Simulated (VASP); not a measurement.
# Mg16O15 (a cell with a defect) in VASP: further runs, part 2 of 2

VASP 6.6.1.

### 3 Single point, r2SCAN

POSCAR reads:

```
Mg16O15
1.0
   -4.2536075190      4.2536075190      4.2536075190
    4.2536075190     -4.2536075190      4.2536075190
    4.2536075190      4.2536075190     -4.2536075190
Mg O
16 15
Direct
   -0.0000209557     -0.0010130237     -0.0012600651
   -0.0002503989      0.2487726730      0.7483860413
    0.0000397595      0.4990041654      0.4985760605
    0.0000431386      0.7491890920      0.2485266163
    0.2500727301     -0.0008115194      0.7489859483
    0.2488313232      0.2477864362      0.4988777105
    0.2488417042      0.4991689576      0.2473441529
    0.2500629502      0.7487447896     -0.0016076827
    0.5001246262     -0.0008803018      0.4988019001
    0.5001959545      0.2480447906      0.2476986756
    0.5001733167      0.4990203449     -0.0016131163
    0.5000547375      0.7501404750      0.7496045823
    0.7499148055     -0.0010753705      0.2485869094
    0.7500826027      0.2491803304     -0.0012883208
    0.7509400923      0.4991086912      0.7494436239
    0.7512246123      0.7499251723      0.4985506540
    0.0001807998     -0.0008800819      0.4988377589
   -0.0014878934      0.2483274626      0.2479352264
   -0.0001002063      0.4990845600     -0.0016041368
    0.0019727852      0.7500674101      0.7496491833
    0.2492769567     -0.0025309790      0.2479241457
    0.2493899932      0.2485979448     -0.0025816164
    0.2491754352      0.4988881105      0.7493438059
    0.2493927651      0.7499998937      0.4986809145
    0.5001361994     -0.0009193573     -0.0011846751
    0.5000287683      0.2483510841      0.7498552564
    0.4999407292      0.7495977463      0.2476066868
    0.7508967412      0.0008498267      0.7495046571
    0.7508891831      0.2481147728      0.4985862022
    0.7511230926      0.4993144168      0.2478759857
    0.7509860242      0.7501989921      0.0005765406
```

INCAR.step1 reads:

```
PREC = Accurate
ENCUT = 580
ISMEAR = -1
SIGMA = 0.01
LREAL = Auto
LASPH = T
NELM = 120
NBANDS = 82
GGA = PE
ALGO = Normal
EDIFF = 1E-5
LWAVE = T
LCHARG = F
GGA_COMPAT = F
```

INCAR.step2 reads:

```
PREC = Accurate
ENCUT = 580
EDIFF = 1E-6
ISMEAR = -1
SIGMA = 0.01
LREAL = Auto
LASPH = T
NELM = 120
ALGO = Normal
ISIF = 2
LWAVE = F
LCHARG = T
METAGGA = R2SCAN
LMIXTAU = T
LELF = T
LVHAR = T
NBANDS = 82
ISTART = 1
GGA_COMPAT = F
```

KPOINTS reads:

```
Automatic mesh
0
Gamma
  1 1 1
  0.25 0.25 0.25
```

Potentials or basis: VASP PAW PBE potentials, release 64 (Mg, O).

Started as:

```sh
$ cat potpaw_PBE.64/Mg/POTCAR potpaw_PBE.64/O/POTCAR > POTCAR
$ cp INCAR.step1 INCAR
$ mpirun -np 1 vasp_std > vasp.out
$ cp INCAR.step2 INCAR
$ mpirun -np 1 vasp_std > vasp.out
```

OUTCAR:

```text
PREC = Accurate
   ENCUT = 580
   EDIFF = 1E-6
   ISMEAR = -1
   LREAL = Auto
   LASPH = T
   NELM = 120
   ISIF = 2
   METAGGA = R2SCAN
   ISTART = 1

 ion  position               nearest neighbor table
   1  1.000  0.999  0.999-  31 2.13  21 2.13  18 2.13  20 2.13  28 2.13  22 2.13   4 3.01   5 3.01
                            15 3.01  13 3.01  12 3.01  14 3.01   2 3.01   6 3.01   7 3.01  16 3.01
   2  1.000  0.249  0.748-  28 2.12  29 2.12  23 2.12  22 2.12  17 2.13  19 2.13   6 3.00  16 3.00
                             7 3.00  15 3.00   9 3.01  13 3.01   5 3.01   8 3.01  14 3.01   3 3.01
   3  0.000  0.499  0.499-  18 2.13  30 2.13  23 2.13  29 2.13  20 2.13  24 2.13  16 3.01   8 3.01
                            10 3.01  14 3.01  15 3.01   6 3.01  12 3.01   7 3.01   2 3.01  13 3.01
   4  0.000  0.749  0.249-  31 2.12  21 2.12  30 2.12  24 2.12  19 2.13  17 2.13   6 3.00   7 3.00
                            16 3.00  15 3.00   1 3.01  13 3.01  11 3.01  14 3.01   9 3.01   8 3.01
   5  0.250  0.999  0.749-  20 2.12  26 2.12  22 2.12  24 2.12  17 2.13  25 2.13   6 3.00  10 3.00
                            16 3.00  12 3.00  11 3.01   1 3.01   8 3.01   2 3.01  14 3.01   3 3.01
   6  0.249  0.248  0.499-  17 2.12  23 2.13  26 2.13  21 2.13  18 2.13   2 3.00   4 3.00   5 3.00
[... 266 lines left out ...]
      4     -14.9451      2.00000
      5     -14.4073      2.00000
      6     -14.4045      2.00000
[... 65 lines left out ...]
     72      12.8537      0.00000
     73      12.8561      0.00000
 [bands above 73 left out]

------------------------ aborting loop because EDIFF is reached ----------------------------------------

  FORCE on cell =-STRESS in cart. coord.  units (eV):
  Direction    XX          YY          ZZ          XY          YZ          ZX
  --------------------------------------------------------------------------------------
  -------------------------------------------------------------------------------------
  Total      -10.3595490    -10.4480538    -10.4317609      0.0020644      0.0005797     -0.0102245
  in kB      -53.9161899    -54.3768127    -54.2920164      0.0107444      0.0030173     -0.0532131
  external PRESSURE =     -54.1950063 kB  Pullay stress =       0.0000000 kB

 VOLUME and BASIS-vectors are now :
 -----------------------------------------------------------------------------
  energy-cutoff  :      580.00
  volume of cell :      307.85
      direct lattice vectors                 reciprocal lattice vectors
    -4.253607519  4.253607519  4.253607519     0.000000000  0.117547281  0.117547281
     4.253607519 -4.253607519  4.253607519     0.117547281  0.000000000  0.117547281
     4.253607519  4.253607519 -4.253607519     0.117547281  0.117547281  0.000000000

 POSITION                                       TOTAL-FORCE (eV/Angst)
 -----------------------------------------------------------------------------------
      4.24403      4.25247      4.25457         0.003446      0.002705      0.016197
     -0.01102      6.37770      2.12738         0.009493      0.012431      0.008997
      4.24315     -0.00165      0.00199        -0.006424      0.003514      0.010163
      4.24371     -2.12944      2.12981        -0.004042      0.012942      0.000513
      6.37234     -0.00055      2.12797        -0.013359     -0.000803      0.004317
      2.11759      2.12647     -0.00961        -0.008792     -0.011290     -0.124028
[... 23 lines left out ...]
     -0.01673      2.12546      4.26450        -0.000402      0.005927     -0.016199
     -0.00090      0.00580      6.38300        -0.018491     -0.010566     -0.002555
 -----------------------------------------------------------------------------------
    total drift:                               -0.059126     -0.006175      0.014661

  FREE ENERGIE OF THE ION-ELECTRON SYSTEM (eV)
  ---------------------------------------------------
  free  energy   TOTEN  =      -244.9388192439 eV

  energy  without entropy=     -244.9388192439  energy(sigma->0) =     -244.93881924
```

OUTCAR.step1:

```text
PREC = Accurate
   ENCUT = 580
   ISMEAR = -1
   LREAL = Auto
   LASPH = T
   NELM = 120
[... 378 lines left out ...]
      6.37234     -0.00055      2.12797        -0.014715     -0.000857      0.004647
      2.11759      2.12647     -0.00961        -0.008216     -0.010840     -0.003239
[... 23 lines left out ...]
     -0.01673      2.12546      4.26450         0.002721      0.005413     -0.018709
     -0.00090      0.00580      6.38300        -0.020814     -0.013271     -0.002512
 -----------------------------------------------------------------------------------
    total drift:                               -0.066445     -0.005175      0.014299

  FREE ENERGIE OF THE ION-ELECTRON SYSTEM (eV)
  ---------------------------------------------------
  free  energy   TOTEN  =      -178.9018353595 eV

  energy  without entropy=     -178.9018353595  energy(sigma->0) =     -178.90183536
```

OSZICAR.step1:

```text
N       E                     dE             d eps       ncg     rms          rms(c)
DAV:   1     0.737436851055E+03    0.73744E+03   -0.63900E+04   164   0.149E+03
DAV:   2    -0.144320070912E+03   -0.88176E+03   -0.86196E+03   206   0.303E+02
DAV:   3    -0.202342815954E+03   -0.58023E+02   -0.57784E+02   208   0.818E+01
DAV:   4    -0.202850131429E+03   -0.50732E+00   -0.50618E+00   200   0.852E+00
DAV:   5    -0.202855402987E+03   -0.52716E-02   -0.52706E-02   200   0.834E-01    0.282E+01
DAV:   6    -0.179122085720E+03    0.23733E+02   -0.11052E+02   188   0.339E+01    0.896E+00
DAV:   7    -0.179013007971E+03    0.10908E+00   -0.20922E+00   180   0.526E+00    0.548E+00
DAV:   8    -0.178926126054E+03    0.86882E-01   -0.64765E-01   184   0.428E+00    0.121E+00
DAV:   9    -0.178900682362E+03    0.25444E-01   -0.78686E-02   200   0.104E+00    0.377E-01
DAV:  10    -0.178901975031E+03   -0.12927E-02   -0.16368E-02   192   0.472E-01    0.125E-01
DAV:  11    -0.178901968815E+03    0.62160E-05   -0.40846E-04   200   0.891E-02    0.123E-01
DAV:  12    -0.178901879905E+03    0.88910E-04   -0.17563E-03   200   0.203E-01    0.817E-02
DAV:  13    -0.178901855755E+03    0.24150E-04   -0.46870E-04   200   0.864E-02    0.448E-02
DAV:  14    -0.178901837313E+03    0.18441E-04   -0.88520E-05   192   0.412E-02    0.166E-02
DAV:  15    -0.178901835360E+03    0.19539E-05   -0.14744E-05   120   0.160E-02
   1 F= -.17890184E+03 E0= -.17890184E+03  d E =-.853246E-12
```

Run time: 6.2 min. Hardware: 1 thread of Intel Xeon (Emerald Rapids), shared host; peak memory 0.54 GiB.

Results:

- Free energy: -244.9388 eV
- Pressure: -5.4 GPa
- Largest force: 0.159 eV/Å
- Band gap on the k mesh: 4.23 eV

Forces on the atoms (eV/Å):
```
Mg   0.003  0.003  0.016
Mg   0.009  0.012  0.009
Mg  -0.006  0.004  0.010
Mg  -0.004  0.013  0.001
Mg  -0.013 -0.001  0.004
Mg  -0.009 -0.011 -0.124
Mg  -0.006 -0.130 -0.005
Mg   0.018  0.001  0.000
Mg  -0.011 -0.008 -0.004
Mg  -0.139 -0.010 -0.009
Mg   0.019  0.005 -0.015
Mg   0.145 -0.004  0.005
Mg   0.001 -0.001  0.004
Mg  -0.004  0.004  0.002
Mg  -0.001  0.159 -0.001
Mg   0.010 -0.008  0.142
O    0.001 -0.006 -0.007
O    0.003 -0.002 -0.002
O    0.004  0.005 -0.004
O   -0.002 -0.010 -0.011
O    0.005  0.003  0.000
O   -0.018 -0.003 -0.007
O    0.005 -0.002  0.009
O    0.002  0.003 -0.008
O   -0.002 -0.008  0.002
O   -0.015 -0.008  0.012
O    0.017  0.007  0.007
O   -0.006  0.005 -0.007
O    0.012 -0.006  0.000
O    0.000  0.006 -0.016
O   -0.018 -0.011 -0.003
```

Caveat: the k points lie up to 1.04 Å⁻¹ apart; the PAW data sets were made with another functional, which shifts forces and pressure a little.
